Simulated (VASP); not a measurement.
**BaO: single point with LDA**

BaO:

```
Ba O
1.0
     0.00000    2.76821    2.76821
     2.76821    0.00000    2.76821
     2.76821    2.76821    0.00000
Ba O
1 1
Direct
  0.00000 0.00000 0.00000
  0.50000 0.50000 0.50000
```

This cell differs from its parent crystal: volume scaled by 1.02.

| Property | Result |
| --- | --- |
| Program | VASP 6.6.1 |
| Task | single point |
| Functional | LDA |
| Potentials or basis | VASP PAW LDA potentials, release 64 (Ba_sv, O) |
| Cutoff | 600 eV |
| k mesh | 8 × 8 × 8 |
| Occupations | fermi-dirac, width 0.02 eV |
| Spin | no spin polarisation |

```
Pressure               : -2.5 GPa
Band gap on the k mesh : 1.82 eV, direct
```

Levels at points of the mesh, in eV from the valence-band top:
```tsv
k point	band 6	band 7	band 8	band 9	band 10	band 11
(0.00, 0.00, 0.00)	-0.37	-0.37	-0.37	3.33	4.60	4.60
(0.50, 0.00, 0.00)	-2.09	-1.52	-1.52	4.83	7.13	7.13
(0.50, 0.50, 0.00)	-0.17	-0.17	0.00	1.82	5.95	8.93
```

Wall time 30 s on 1 thread of Intel Xeon 8259CL (shared host), peak memory 0.16 GiB.

Caveat: spin-orbit coupling is left out, which moves the levels of the heavy elements. A k mesh can miss the band edges.
